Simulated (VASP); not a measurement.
# Ag (R-3m) in VASP: notebook, part 2 of 2

VASP 6.6.1. Earlier steps stand in the parts before.

**3. Single point, PBEsol**

This run uses another cell than the first one, of 16.98 Å³/atom.

Contents of INCAR:

```
PREC = Accurate ; ENCUT = 520
EDIFF = 1E-7 ; ISMEAR = 0
SIGMA = 0.1 ; LREAL = False
LASPH = True ; NELM = 80
ALGO = Fast ; ISIF = 2
LWAVE = False ; LCHARG = False
GGA = PS ; NBANDS = 24
```

Contents of KPOINTS:

```
Automatic mesh
0
Gamma
  18 18 18
```

Contents of POSCAR:

```
Ag
1.0
    1.4428871697      0.8330512958      7.0618928142
   -1.4428871697      0.8330512958      7.0618928142
    0.0000000000     -1.6661025916      7.0618928142
Ag
3
Direct
    0.0000000000      0.0000000000      0.0000000000
    0.7776917086      0.7776917086      0.7776917086
    0.2223082914      0.2223082914      0.2223082914
```

Potentials or basis: VASP PAW PBE potentials, release 64 (Ag).

Launch:

```console
$ cat potpaw_PBE.64/Ag/POTCAR > POTCAR
$ mpirun -np 1 vasp_std > vasp.out
```

OUTCAR:

```text
PREC = Accurate
   ENCUT = 520
   EDIFF = 1E-7
   ISMEAR = 0
   LREAL = False
   LASPH = True
   NELM = 80
   ISIF = 2
   GGA = PS

 ion  position               nearest neighbor table
   1  0.000  0.000  0.000-   2 2.88   3 2.88   2 2.88   2 2.88   3 2.88   3 2.88
   2  0.778  0.778  0.778-   1 2.88   1 2.88   1 2.88   3 2.89   3 2.89   3 2.89
   3  0.222  0.222  0.222-   1 2.88   1 2.88   1 2.88   2 2.89   2 2.89   2 2.89

  LATTYP: Found a trigonal (rhomboedric) cell.
 ALAT       =     7.2557720447
 COS(alpha) =     0.9209089249

  Lattice vectors:

 A1 = (   1.4428871697,   0.8330512958,   7.0618928142)
 A2 = (  -1.4428871697,   0.8330512958,   7.0618928142)
 A3 = (   0.0000000000,  -1.6661025916,   7.0618928142)

Analysis of symmetry for initial positions (statically):
=====================================================================
 Subroutine PRICEL returns:
 Original cell was already a primitive cell.

 Routine SETGRP: Setting up the symmetry group for a
 trigonal (rhombohedral) supercell.

 Subroutine GETGRP returns: Found 12 space group operations
 (whereof 12 operations were pure point group operations)
 out of a pool of 12 trial point group operations.

The static configuration has the point symmetry D_3d.

Analysis of symmetry for dynamics (positions and initial velocities):
=====================================================================
 Subroutine PRICEL returns:
 Original cell was already a primitive cell.

 Routine SETGRP: Setting up the symmetry group for a
 trigonal (rhombohedral) supercell.

 Subroutine GETGRP returns: Found 12 space group operations
 (whereof 12 operations were pure point group operations)
 out of a pool of 12 trial point group operations.

The dynamic configuration has the point symmetry D_3d.

 Subroutine INISYM returns: Found 12 space group operations
 (whereof 12 operations are pure point group operations),
 and found     1 'primitive' translations

----------------------------------------------------------------------------------------

                                     Primitive cell

  volume of cell :      50.9303

  direct lattice vectors                    reciprocal lattice vectors
     1.442887170  0.833051296  7.061892814     0.346527442  0.200067712  0.047201698
    -1.442887170  0.833051296  7.061892814    -0.346527442  0.200067712  0.047201698
     0.000000000 -1.666102592  7.061892814     0.000000000 -0.400135424  0.047201698

  length of vectors
     7.255772045  7.255772045  7.255772045     0.402909863  0.402909863  0.402909863

  position of ions in fractional coordinates (direct lattice)
     0.000000000  0.000000000  0.000000000
     0.777691709  0.777691709  0.777691709
     0.222308291  0.222308291  0.222308291

  ion indices of the primitive-cell ions
   primitive index   ion index
                 1           1
                 2           2
                 3           3

----------------------------------------------------------------------------------------

 KPOINTS: Automatic mesh

Automatic generation of k-mesh.
 Grid dimensions read from file:
 generate k-points for:   18   18   18

 Generating k-lattice:

  Cartesian coordinates                     Fractional coordinates (reciprocal lattice)
     0.019251525  0.011114873  0.002622317     0.055555556 -0.000000000  0.000000000
    -0.019251525  0.011114873  0.002622317    -0.000000000  0.055555556  0.000000000
     0.000000000 -0.022229746  0.002622317     0.000000000  0.000000000  0.055555556

  Length of vectors
     0.022383881  0.022383881  0.022383881

  Shift w.r.t. Gamma in fractional coordinates (k-lattice)
     0.000000000  0.000000000  0.000000000

 Subroutine IBZKPT returns following result:
 ===========================================

 Found    580 irreducible k-points:

 Following reciprocal coordinates:
            Coordinates               Weight
  0.000000  0.000000  0.000000      1.000000
  0.055556 -0.000000  0.000000      6.000000
  0.111111 -0.000000  0.000000      6.000000
  0.166667  0.000000  0.000000      6.000000
  0.222222  0.000000  0.000000      6.000000
  0.277778 -0.000000 -0.000000      6.000000
[... 16 lines left out ...]
 -0.277778  0.055556  0.000000     12.000000
 -0.222222  0.055556 -0.000000     12.000000
 [... further k-points ...]
   k-points           NKPTS =    580   k-points in BZ     NKDIM =    580   number of bands    NBANDS=     24
   number of dos      NEDOS =    301   number of ions     NIONS =      3
   total plane-waves  NPLWV = 157464
   dimension x,y,z NGX =    54 NGY =   54 NGZ =   54
   dimension x,y,z NGXF=   108 NGYF=  108 NGZF=  108
   ions per type =               3
   NGX,Y,Z   is equivalent  to a cutoff of  12.37, 12.37, 12.37 a.u.
   NGXF,Y,Z  is equivalent  to a cutoff of  24.75, 24.75, 24.75 a.u.
 SYSTEM =  unknown system
   PREC   = accura    normal or accurate (medium, high low for compatibility)
   ISTART =      0    job   : 0-new  1-cont  2-samecut
   ICHARG =      2    charge: 1-file 2-atom 10-const
   ISPIN  =      1    spin polarized calculation?
   LNONCOLLINEAR =      F non collinear calculations
   LSORBIT =      F    spin-orbit coupling
   LASPH  =      T    aspherical Exc in radial PAW
   ENCUT  =  520.0 eV  38.22 Ry    6.18 a.u.  13.49 13.49 13.49*2*pi/ulx,y,z
   NELM   =     80;   NELMIN=  2; NELMDL= -5     # of ELM steps
   EDIFF  = 0.1E-06   stopping-criterion for ELM
   LREAL  =      F    real-space projection
   EDIFFG = 0.1E-05   stopping-criterion for IOM
   NSW    =      0    number of steps for IOM
   IBRION =     -1    ionic relax: 0-MD 1-quasi-New 2-CG
   NFREE  =      0    steps in history (QN), initial steepest desc. (CG)
   ISIF   =      2    stress and relaxation
   ISYM   =      2    0-nonsym 1-usesym 2-fastsym
   POTIM  = 0.5000    time-step for ionic-motion
   TEBEG  =    0.0;   TEEND  =   0.0 temperature during run
   PSTRESS=    0.0 pullay stress
   NELECT =      33.0000    total number of electrons
   NUPDOWN=      -1.0000    fix difference up-down
   EMIN   =  10.00;   EMAX   =-10.00  energy-range for DOS
   EFERMI =   0.00;   METHOD = LEGACY
   ISMEAR =     0;   SIGMA  =   0.10  broadening in eV -4-tet -1-fermi 0-gaus
   EFERMI_NEDOS =   21; number of points for ismear=-14 and -15
   IALGO  =     68    algorithm
   IMIX   =      4    mixing-type and parameters
     AMIX     =   0.40;   BMIX     =  1.00
     AMIX_MAG =   1.60;   BMIX_MAG =  1.00
  volume/ion in A,a.u.               =      16.98       114.56
  Fermi-wavevector in a.u.,A,eV,Ry     =   1.416622  2.677027 27.304415  2.006818
  Thomas-Fermi vector in A             =   2.537937
   LORBIT       =      0    0 simple, 1 ext, 2 COOP (PROOUT), +10 PAW based schemes
   GGA     = PS    functional components
   LHFCALC =     F    Hartree Fock is set to
   AEXX    =    0.0000 exact exchange contribution
   IVDW    =     0    specifies the selected vdW correction
   LEPSILON=     F    determine dielectric tensor
   LRPA    =     F    only Hartree local field effects (RPA)
 non-spin polarized calculation
 RMM-DIIS sequential band-by-band and
 Gauss-broadening in eV      SIGMA  =   0.10
  energy-cutoff  :      520.00
  volume of cell :       50.93
 maximum number of plane-waves:      1413
 NGX is ok and might be reduce to    54

 number of electron      33.0000009 magnetization

 Free energy of the ion-electron system (eV)
  ---------------------------------------------------
  ext. energy  EPLUGINS =         0.00000000
  ---------------------------------------------------
  free energy    TOTEN  =        -9.91331042 eV

  energy without entropy =       -9.90936985  energy(sigma->0) =       -9.91134013

 E-fermi :   8.2608     XC(G=0): -12.4373

 val. band max:        8.2602402518   @ k =   0.4444   0.3889   0.3333
 cond. band min:       8.2647556281   @ k =  -0.2778   0.2222   0.2222
 fundamental gap:      0.0045153764
 Fermi energy:         8.2607658339

 k-point     1 :       0.0000    0.0000    0.0000
  band No.  band energies     occupation
      1       0.4290      2.00000
      2       1.9826      2.00000
      3       1.9924      2.00000
      4       3.4908      2.00000
      5       3.4908      2.00000
      6       3.5064      2.00000
[... 637 lines left out ...]
     23      21.5504      0.00000
     24      22.3315      0.00000

 [... further k-points ...]

------------------------ aborting loop because EDIFF is reached ----------------------------------------

  FORCE on cell =-STRESS in cart. coord.  units (eV):
  Direction    XX          YY          ZZ          XY          YZ          ZX
  --------------------------------------------------------------------------------------
  -------------------------------------------------------------------------------------
  Total       -0.6976477     -0.6976477     -0.6976560      0.0000000      0.0000000      0.0000000
  in kB      -21.9467531    -21.9467531    -21.9470148      0.0000000      0.0000000      0.0000000
  external PRESSURE =     -21.9468403 kB  Pullay stress =       0.0000000 kB

 VOLUME and BASIS-vectors are now :
 -----------------------------------------------------------------------------
  energy-cutoff  :      520.00
  volume of cell :       50.93
      direct lattice vectors                 reciprocal lattice vectors
     1.442887170  0.833051296  7.061892814     0.346527442  0.200067712  0.047201698
    -1.442887170  0.833051296  7.061892814    -0.346527442  0.200067712  0.047201698
     0.000000000 -1.666102592  7.061892814     0.000000000 -0.400135424  0.047201698

 POSITION                                       TOTAL-FORCE (eV/Angst)
 -----------------------------------------------------------------------------------
      0.00000      0.00000      0.00000         0.000000      0.000000      0.000000
      0.00000      0.00000     16.47593         0.000000     -0.000000      0.000016
      0.00000      0.00000      4.70975         0.000000     -0.000000     -0.000016
 -----------------------------------------------------------------------------------
    total drift:                               -0.000000     -0.000000      0.000000

  FREE ENERGIE OF THE ION-ELECTRON SYSTEM (eV)
  ---------------------------------------------------
  free  energy   TOTEN  =        -9.9133104159 eV

  energy  without entropy=       -9.9093698510  energy(sigma->0) =       -9.91134013
```

Run time: 28 min. Hardware: 1 thread of Intel Xeon 6975P-C (Granite Rapids), shared host; peak memory 0.81 GiB.

Results:

```yaml
Free_energy: -9.9133 eV
Pressure: -2.2 GPa
Band_gap_on_the_k_mesh: zero (an odd number of electrons rules out a gap without spin polarisation)
```

Caveat: the PAW data sets were made with another functional, which shifts forces and pressure a little.
